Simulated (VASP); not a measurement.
# LaB6 (Pm-3m) in VASP: further runs

The runs below take LaB6 through relaxation of cell and atoms, single point, with PBEsol.

Everything below comes from runs of VASP 6.6.1. Logs are shortened: lines on timing, memory, paths and dates and some standing lists are left out, and cuts for length are marked.

### Step 1. The cell of the first run

It takes space group Pm-3m (No. 221, cubic). The conventional cell has a = 4.132 Å, b = 4.132 Å, c = 4.132 Å, α = 90.00°, β = 90.00°, γ = 90.00°. Within 4.2 Å of La (site symmetry m-3m) lie 24 B at 3.04 Å and 6 La at 4.13 Å. Within 2.2 Å of B (site symmetry 4mm) lie 5 B at 1.65 to 1.75 Å.

### Step 2. Relaxation of cell and atoms, PBEsol

Input file INCAR:

```
SYSTEM = LaB6
ALGO = Normal
EDIFF = 1E-7
EDIFFG = -0.005
ENCUT = 500
GGA = PS
GGA_COMPAT = .FALSE.
IBRION = 2
ISIF = 3
ISMEAR = 0
LASPH = .TRUE.
LCHARG = .FALSE.
LMAXMIX = 6
LREAL = .FALSE.
LWAVE = .FALSE.
NELM = 200
NELMIN = 4
NSW = 100
PREC = Accurate
SIGMA = 0.05
```

Input file KPOINTS:

```
k-points
0
G
  8 8 8
  0 0 0
```

Input file POSCAR:

```
LaB6
1.0
    4.1321002687      0.0000000000      0.0000000000
    0.0000000000      4.1321002687      0.0000000000
    0.0000000000      0.0000000000      4.1321002687
La B
1 6
Direct
    0.0000000000      0.0000000000      0.0000000000
    0.1996833213      0.5000000000      0.5000000000
    0.8003166787      0.5000000000      0.5000000000
    0.5000000000      0.5000000000      0.1996833213
    0.5000000000      0.5000000000      0.8003166787
    0.5000000000      0.1996833213      0.5000000000
    0.5000000000      0.8003166787      0.5000000000
```

Potentials or basis: VASP PAW PBE potentials, release 64 (La, B).

Started as:

```bash
$ cat potpaw_PBE.64/La/POTCAR potpaw_PBE.64/B/POTCAR > POTCAR
$ mpirun -np 1 vasp_std > vasp.out
```

OUTCAR:

```text
SYSTEM = LaB6
   EDIFF = 1E-7
   EDIFFG = -0.005
   ENCUT = 500
   GGA = PS
   IBRION = 2
   ISIF = 3
   ISMEAR = 0
   LASPH = .TRUE.
   LREAL = .FALSE.
   NELM = 200
   NELMIN = 4
   NSW = 100
   PREC = Accurate

 ion  position               nearest neighbor table
   1  0.000  0.000  0.000-
   2  0.200  0.500  0.500-   3 1.65   4 1.75   5 1.75   6 1.75   7 1.75
   3  0.800  0.500  0.500-   2 1.65   4 1.75   5 1.75   6 1.75   7 1.75
   4  0.500  0.500  0.200-   5 1.65   3 1.75   2 1.75   6 1.75   7 1.75
   5  0.500  0.500  0.800-   4 1.65   3 1.75   2 1.75   6 1.75   7 1.75
   6  0.500  0.200  0.500-   7 1.65   3 1.75   4 1.75   5 1.75   2 1.75
   7  0.500  0.800  0.500-   6 1.65   3 1.75   4 1.75   5 1.75   2 1.75

  LATTYP: Found a simple cubic cell.
 ALAT       =     4.1321002687

  Lattice vectors:

 A1 = (   4.1321002687,   0.0000000000,   0.0000000000)
 A2 = (   0.0000000000,   4.1321002687,   0.0000000000)
 A3 = (   0.0000000000,   0.0000000000,   4.1321002687)

Analysis of symmetry for initial positions (statically):
=====================================================================
 Subroutine PRICEL returns:
 Original cell was already a primitive cell.

 Routine SETGRP: Setting up the symmetry group for a
 simple cubic supercell.

 Subroutine GETGRP returns: Found 48 space group operations
 (whereof 48 operations were pure point group operations)
 out of a pool of 48 trial point group operations.

The static configuration has the point symmetry O_h .

Analysis of symmetry for dynamics (positions and initial velocities):
=====================================================================
 Subroutine PRICEL returns:
 Original cell was already a primitive cell.

 Routine SETGRP: Setting up the symmetry group for a
 simple cubic supercell.

 Subroutine GETGRP returns: Found 48 space group operations
 (whereof 48 operations were pure point group operations)
 out of a pool of 48 trial point group operations.

The dynamic configuration has the point symmetry O_h .

 Subroutine INISYM returns: Found 48 space group operations
 (whereof 48 operations are pure point group operations),
 and found     1 'primitive' translations

----------------------------------------------------------------------------------------

                                     Primitive cell

  volume of cell :      70.5525

  direct lattice vectors                    reciprocal lattice vectors
     4.132100269  0.000000000  0.000000000     0.242007680  0.000000000  0.000000000
     0.000000000  4.132100269  0.000000000     0.000000000  0.242007680  0.000000000
     0.000000000  0.000000000  4.132100269     0.000000000  0.000000000  0.242007680

  length of vectors
     4.132100269  4.132100269  4.132100269     0.242007680  0.242007680  0.242007680

  position of ions in fractional coordinates (direct lattice)
     0.000000000  0.000000000  0.000000000
     0.199683321  0.500000000  0.500000000
     0.800316679  0.500000000  0.500000000
     0.500000000  0.500000000  0.199683321
     0.500000000  0.500000000  0.800316679
     0.500000000  0.199683321  0.500000000
     0.500000000  0.800316679  0.500000000

  ion indices of the primitive-cell ions
   primitive index   ion index
                 1           1
                 2           2
                 3           3
                 4           4
                 5           5
                 6           6
                 7           7

----------------------------------------------------------------------------------------

 KPOINTS: k-points

Automatic generation of k-mesh.
 Grid dimensions read from file:
 generate k-points for:    8    8    8

 Generating k-lattice:

  Cartesian coordinates                     Fractional coordinates (reciprocal lattice)
     0.030250960  0.000000000  0.000000000     0.125000000  0.000000000  0.000000000
     0.000000000  0.030250960  0.000000000     0.000000000  0.125000000  0.000000000
     0.000000000  0.000000000  0.030250960     0.000000000  0.000000000  0.125000000

  Length of vectors
     0.030250960  0.030250960  0.030250960

  Shift w.r.t. Gamma in fractional coordinates (k-lattice)
     0.000000000  0.000000000  0.000000000

 Subroutine IBZKPT returns following result:
 ===========================================

 Found     35 irreducible k-points:

 Following reciprocal coordinates:
            Coordinates               Weight
  0.000000  0.000000  0.000000      1.000000
  0.125000  0.000000  0.000000      6.000000
  0.250000  0.000000  0.000000      6.000000
  0.375000  0.000000  0.000000      6.000000
  0.500000  0.000000  0.000000      3.000000
  0.125000  0.125000  0.000000     12.000000
[... 16 lines left out ...]
  0.375000  0.375000  0.125000     24.000000
  0.500000  0.375000  0.125000     24.000000
 [... further k-points ...]
   k-points           NKPTS =     35   k-points in BZ     NKDIM =     35   number of bands    NBANDS=     18
   number of dos      NEDOS =    301   number of ions     NIONS =      7
   total plane-waves  NPLWV =  27000
   dimension x,y,z NGX =    30 NGY =   30 NGZ =   30
   dimension x,y,z NGXF=    60 NGYF=   60 NGZF=   60
   ions per type =               1   6
   NGX,Y,Z   is equivalent  to a cutoff of  12.07, 12.07, 12.07 a.u.
   NGXF,Y,Z  is equivalent  to a cutoff of  24.14, 24.14, 24.14 a.u.
 SYSTEM =  LaB6
   PREC   = accura    normal or accurate (medium, high low for compatibility)
   ISTART =      0    job   : 0-new  1-cont  2-samecut
   ICHARG =      2    charge: 1-file 2-atom 10-const
   ISPIN  =      1    spin polarized calculation?
   LNONCOLLINEAR =      F non collinear calculations
   LSORBIT =      F    spin-orbit coupling
   LASPH  =      T    aspherical Exc in radial PAW
   ENCUT  =  500.0 eV  36.75 Ry    6.06 a.u.   7.53  7.53  7.53*2*pi/ulx,y,z
   NELM   =    200;   NELMIN=  4; NELMDL= -5     # of ELM steps
   EDIFF  = 0.1E-06   stopping-criterion for ELM
   LREAL  =      F    real-space projection
   EDIFFG = -.5E-02   stopping-criterion for IOM
   NSW    =    100    number of steps for IOM
   IBRION =      2    ionic relax: 0-MD 1-quasi-New 2-CG
   NFREE  =      1    steps in history (QN), initial steepest desc. (CG)
   ISIF   =      3    stress and relaxation
   ISYM   =      2    0-nonsym 1-usesym 2-fastsym
   POTIM  = 0.5000    time-step for ionic-motion
   TEBEG  =    0.0;   TEEND  =   0.0 temperature during run
   PSTRESS=    0.0 pullay stress
   NELECT =      29.0000    total number of electrons
   NUPDOWN=      -1.0000    fix difference up-down
   EMIN   =  10.00;   EMAX   =-10.00  energy-range for DOS
   EFERMI =   0.00;   METHOD = LEGACY
   ISMEAR =     0;   SIGMA  =   0.05  broadening in eV -4-tet -1-fermi 0-gaus
   EFERMI_NEDOS =   21; number of points for ismear=-14 and -15
   IALGO  =     38    algorithm
   IMIX   =      4    mixing-type and parameters
     AMIX     =   0.40;   BMIX     =  1.00
     AMIX_MAG =   1.60;   BMIX_MAG =  1.00
  volume/ion in A,a.u.               =      10.08        68.02
  Fermi-wavevector in a.u.,A,eV,Ry     =   1.217223  2.300217 20.158809  1.481631
  Thomas-Fermi vector in A             =   2.352550
   LORBIT       =      0    0 simple, 1 ext, 2 COOP (PROOUT), +10 PAW based schemes
   GGA     = PS    functional components
   LHFCALC =     F    Hartree Fock is set to
   AEXX    =    0.0000 exact exchange contribution
   IVDW    =     0    specifies the selected vdW correction
   LEPSILON=     F    determine dielectric tensor
   LRPA    =     F    only Hartree local field effects (RPA)
 conjugate gradient relaxation of ions
 non-spin polarized calculation
 Gauss-broadening in eV      SIGMA  =   0.05
  energy-cutoff  :      500.00
  volume of cell :       70.55
 maximum number of plane-waves:      1856
   NGX = 15   NGY = 15   NGZ = 15

--------------------------------------- Ionic step        1  -------------------------------------------

 number of electron      29.0000003 magnetization

 Free energy of the ion-electron system (eV)
  ---------------------------------------------------
  ext. energy  EPLUGINS =         0.00000000
  ---------------------------------------------------
  free energy    TOTEN  =       -51.53497269 eV

  energy without entropy =      -51.53404091  energy(sigma->0) =      -51.53450680

------------------------ aborting loop because EDIFF is reached ----------------------------------------

  FORCE on cell =-STRESS in cart. coord.  units (eV):
  Direction    XX          YY          ZZ          XY          YZ          ZX
  --------------------------------------------------------------------------------------
  -------------------------------------------------------------------------------------
  Total       -0.0788933     -0.0788933     -0.0788933     -0.0000000      0.0000000     -0.0000000
  in kB       -1.7915869     -1.7915869     -1.7915869     -0.0000000      0.0000000     -0.0000000
  external PRESSURE =      -1.7915869 kB  Pullay stress =       0.0000000 kB
[... 149 lines left out ...]
  energy  without entropy=      -51.5341059735  energy(sigma->0) =      -51.53457270

--------------------------------------- Ionic step        5  -------------------------------------------

 number of electron      29.0000003 magnetization

 Free energy of the ion-electron system (eV)
  ---------------------------------------------------
  ext. energy  EPLUGINS =         0.00000000
  ---------------------------------------------------
  free energy    TOTEN  =       -51.53504846 eV

  energy without entropy =      -51.53411453  energy(sigma->0) =      -51.53458149

 E-fermi :   8.5636     XC(G=0): -11.4487

 val. band max:        8.4229117345   @ k =   0.3750   0.2500   0.1250
 cond. band min:       8.5643367210   @ k =   0.2500   0.2500   0.0000
 fundamental gap:      0.1414249865
 Fermi energy:         8.5636484798

 k-point     1 :       0.0000    0.0000    0.0000
  band No.  band energies     occupation
      1     -24.3116      2.00000
      2      -8.0628      2.00000
      3      -8.0628      2.00000
      4      -8.0628      2.00000
      5      -6.9730      2.00000
      6       0.6477      2.00000
[... 10 lines left out ...]
     17       8.8580      0.00000
     18      10.1516      0.00000
[... 466 lines left out ...]
      2      -8.5722      2.00000
      3      -8.4349      2.00000
      4      -7.9847      2.00000
      5      -6.3383      2.00000
      6      -0.9817      2.00000
[... 10 lines left out ...]
     17      10.6670      0.00000
     18      10.6866      0.00000

 [... further k-points ...]

------------------------ aborting loop because EDIFF is reached ----------------------------------------

  FORCE on cell =-STRESS in cart. coord.  units (eV):
  Direction    XX          YY          ZZ          XY          YZ          ZX
  --------------------------------------------------------------------------------------
  -------------------------------------------------------------------------------------
  Total        0.0015390      0.0015390      0.0015390      0.0000000      0.0000000     -0.0000000
  in kB        0.0349876      0.0349876      0.0349876      0.0000000      0.0000000     -0.0000000
  external PRESSURE =       0.0349876 kB  Pullay stress =       0.0000000 kB
[... 22 lines left out ...]
  FREE ENERGIE OF THE ION-ELECTRON SYSTEM (eV)
  ---------------------------------------------------
  free  energy   TOTEN  =       -51.5350484558 eV

  energy  without entropy=      -51.5341145313  energy(sigma->0) =      -51.53458149

 reached required accuracy - stopping structural energy minimisation
```

Wall time 2.4 min (1 thread of Intel Xeon (Emerald Rapids), shared host); peak memory 0.22 GiB.

What came out:

```yaml
Free_energy: -51.5350 eV
Relaxed_volume: 10.07 Å³/atom
Relaxed_cell: a = 4.131 Å, b = 4.131 Å, c = 4.131 Å, α = 90.00°, β = 90.00°, γ = 90.00°
Space_group_after_relaxing_to_0.1_Å: Pm-3m (No. 221)
Energy_gained_by_relaxing: 0.0 meV/atom
Ionic_steps: 5
Pressure_after_relaxing: 0.0 GPa
Band_gap_on_the_k_mesh: zero (an odd number of electrons rules out a gap without spin polarisation)
```

Final structure:
```
La B
1.0
     4.13057    0.00000    0.00000
     0.00000    4.13057    0.00000
     0.00000    0.00000    4.13057
La B
1 6
Direct
  0.00000 0.00000 0.00000
  0.19958 0.50000 0.50000
  0.80042 0.50000 0.50000
  0.50000 0.50000 0.19958
  0.50000 0.50000 0.80042
  0.50000 0.19958 0.50000
  0.50000 0.80042 0.50000
```

Caveat: the PAW data sets were made with another functional, which shifts forces and pressure a little; spin-orbit coupling is left out, which moves the levels of the heavy elements; an odd number of electrons without spin polarisation forces a metal; a magnetic or distorted state may lie lower.

### Step 3. Single point, PBEsol

Input file INCAR:

```
PREC     = Accurate       # precision mode
ENCUT    = 500            # plane-wave cutoff, eV
EDIFF    = 1E-6           # SCF threshold, eV
ISMEAR   = 0              # smearing method
SIGMA    = 0.05           # smearing width, eV
LREAL    = False          # projectors in reciprocal space
LASPH    = True           # aspherical terms in the spheres
NELM     = 200            # most SCF steps
ALGO     = Normal         # electronic algorithm
ISIF     = 2              # what is computed and relaxed
LWAVE    = False          # write WAVECAR
LCHARG   = True           # write CHGCAR
GGA      = PS             # functional
LELF     = True           # ELF
LVHAR    = True         
NBANDS   = 24             # bands
GGA_COMPAT= False        
LMAXMIX  = 6              # l up to which the mixer works
```

Input file KPOINTS:

```
regular mesh
0
Gamma
  8 8 8
```

Input file POSCAR:

```
LaB6
1.0
    4.1296490756      0.0000000000      0.0000000000
    0.0000000000      4.1296490756      0.0000000000
    0.0000000000      0.0000000000      4.1296490756
La B
1 6
Direct
    0.0000000000      0.0000000000      0.0000000000
    0.1996619438      0.5000000000      0.5000000000
    0.8003380562      0.5000000000      0.5000000000
    0.5000000000      0.5000000000      0.1996619438
    0.5000000000      0.5000000000      0.8003380562
    0.5000000000      0.1996619438      0.5000000000
    0.5000000000      0.8003380562      0.5000000000
```

Potentials or basis: VASP PAW PBE potentials, release 64 (La, B).

Started as:

```bash
$ cat potpaw_PBE.64/La/POTCAR potpaw_PBE.64/B/POTCAR > POTCAR
$ mpirun -np 1 vasp_std > vasp.out
```

OUTCAR:

```text
PREC = Accurate
   ENCUT = 500
   EDIFF = 1E-6
   ISMEAR = 0
   LREAL = False
   LASPH = True
   NELM = 200
   ISIF = 2
   GGA = PS

 ion  position               nearest neighbor table
   1  0.000  0.000  0.000-
   2  0.200  0.500  0.500-   3 1.65   4 1.75   5 1.75   6 1.75   7 1.75
   3  0.800  0.500  0.500-   2 1.65   4 1.75   5 1.75   6 1.75   7 1.75
   4  0.500  0.500  0.200-   5 1.65   3 1.75   2 1.75   6 1.75   7 1.75
   5  0.500  0.500  0.800-   4 1.65   3 1.75   2 1.75   6 1.75   7 1.75
   6  0.500  0.200  0.500-   7 1.65   3 1.75   4 1.75   5 1.75   2 1.75
   7  0.500  0.800  0.500-   6 1.65   3 1.75   4 1.75   5 1.75   2 1.75

  LATTYP: Found a simple cubic cell.
 ALAT       =     4.1296490756

  Lattice vectors:

 A1 = (   4.1296490756,   0.0000000000,   0.0000000000)
 A2 = (   0.0000000000,   4.1296490756,   0.0000000000)
 A3 = (   0.0000000000,   0.0000000000,   4.1296490756)

Analysis of symmetry for initial positions (statically):
=====================================================================
 Subroutine PRICEL returns:
 Original cell was already a primitive cell.

[... 184 lines left out ...]
 Fermi energy:         8.5715456510

 k-point     1 :       0.0000    0.0000    0.0000
  band No.  band energies     occupation
      1     -24.3034      2.00000
      2      -8.0549      2.00000
      3      -8.0549      2.00000
      4      -8.0549      2.00000
      5      -6.9761      2.00000
      6       0.6493      2.00000
[... 637 lines left out ...]
     23      11.7765      0.00000
     24      12.1250      0.00000

 [... further k-points ...]

------------------------ aborting loop because EDIFF is reached ----------------------------------------

  FORCE on cell =-STRESS in cart. coord.  units (eV):
  Direction    XX          YY          ZZ          XY          YZ          ZX
  --------------------------------------------------------------------------------------
  -------------------------------------------------------------------------------------
  Total        0.0588651      0.0588651      0.0588651     -0.0000000     -0.0000000      0.0000000
  in kB        1.3391498      1.3391498      1.3391498     -0.0000000     -0.0000000      0.0000000
  external PRESSURE =       1.3391498 kB  Pullay stress =       0.0000000 kB

 VOLUME and BASIS-vectors are now :
 -----------------------------------------------------------------------------
  energy-cutoff  :      500.00
  volume of cell :       70.43
      direct lattice vectors                 reciprocal lattice vectors
     4.129649076  0.000000000  0.000000000     0.242151326  0.000000000  0.000000000
     0.000000000  4.129649076  0.000000000     0.000000000  0.242151326  0.000000000
     0.000000000  0.000000000  4.129649076     0.000000000  0.000000000  0.242151326

 POSITION                                       TOTAL-FORCE (eV/Angst)
 -----------------------------------------------------------------------------------
      0.00000      0.00000      0.00000         0.000000      0.000000     -0.000000
      0.82453      2.06482      2.06482        -0.025198      0.000000     -0.000000
      3.30512      2.06482      2.06482         0.025198     -0.000000     -0.000000
      2.06482      2.06482      0.82453        -0.000000      0.000000     -0.025198
      2.06482      2.06482      3.30512         0.000000      0.000000      0.025198
      2.06482      0.82453      2.06482         0.000000     -0.025198     -0.000000
      2.06482      3.30512      2.06482        -0.000000      0.025198     -0.000000
 -----------------------------------------------------------------------------------
    total drift:                                0.000000      0.000000     -0.000000

  FREE ENERGIE OF THE ION-ELECTRON SYSTEM (eV)
  ---------------------------------------------------
  free  energy   TOTEN  =       -51.5349340237 eV

  energy  without entropy=      -51.5340018255  energy(sigma->0) =      -51.53446792
```

OSZICAR:

```text
N       E                     dE             d eps       ncg     rms          rms(c)
DAV:   1     0.182644779252E+03    0.18264E+03   -0.10925E+04  1840   0.149E+03
DAV:   2    -0.302605301586E+02   -0.21291E+03   -0.18029E+03  1992   0.261E+02
DAV:   3    -0.548250285274E+02   -0.24564E+02   -0.23772E+02  2440   0.106E+02
DAV:   4    -0.558515879348E+02   -0.10266E+01   -0.10229E+01  3008   0.191E+01
DAV:   5    -0.558841117180E+02   -0.32524E-01   -0.32503E-01  2368   0.273E+00    0.914E+00
DAV:   6    -0.518595095525E+02    0.40246E+01   -0.89826E+00  2728   0.154E+01    0.463E+00
DAV:   7    -0.515668280501E+02    0.29268E+00   -0.37808E+00  2632   0.888E+00    0.194E+00
DAV:   8    -0.516855353017E+02   -0.11871E+00   -0.15390E+00  2920   0.120E+01    0.139E+00
DAV:   9    -0.515585239060E+02    0.12701E+00   -0.23945E-01  2848   0.375E+00    0.703E-01
DAV:  10    -0.515340164406E+02    0.24507E-01   -0.17476E-01  3008   0.316E+00    0.146E-01
DAV:  11    -0.515356593601E+02   -0.16429E-02   -0.11876E-02  2232   0.589E-01    0.128E-01
DAV:  12    -0.515352978998E+02    0.36146E-03   -0.82665E-04  3016   0.240E-01    0.731E-02
DAV:  13    -0.515349396846E+02    0.35822E-03   -0.23673E-03  2968   0.390E-01    0.167E-02
DAV:  14    -0.515349336928E+02    0.59918E-05   -0.16267E-04  2696   0.114E-01    0.665E-03
DAV:  15    -0.515349340237E+02   -0.33091E-06   -0.76526E-06  2712   0.171E-02
   1 F= -.51534934E+02 E0= -.51534468E+02  d E =-.932198E-03
```

Run time: 55 s. Hardware: 1 thread of Intel Xeon 8481C, shared host; peak memory 0.21 GiB.

What came out:

```yaml
Free_energy: -51.5349 eV
Pressure: 0.1 GPa
Largest_force: 0.025 eV/Å
Band_gap_on_the_k_mesh: zero (an odd number of electrons rules out a gap without spin polarisation)
```

Forces in eV/Å, atoms in the order of the input:
```
La   0.000  0.000  0.000
B   -0.025  0.000  0.000
B    0.025  0.000  0.000
B    0.000  0.000 -0.025
B    0.000  0.000  0.025
B    0.000 -0.025  0.000
B    0.000  0.025  0.000
```

Caveat: the PAW data sets were made with another functional, which shifts forces and pressure a little; spin-orbit coupling is left out, which moves the levels of the heavy elements; an odd number of electrons without spin polarisation forces a metal; a magnetic or distorted state may lie lower.

The gap in the log of VASP goes by the Fermi energy; the results here count the filled bands.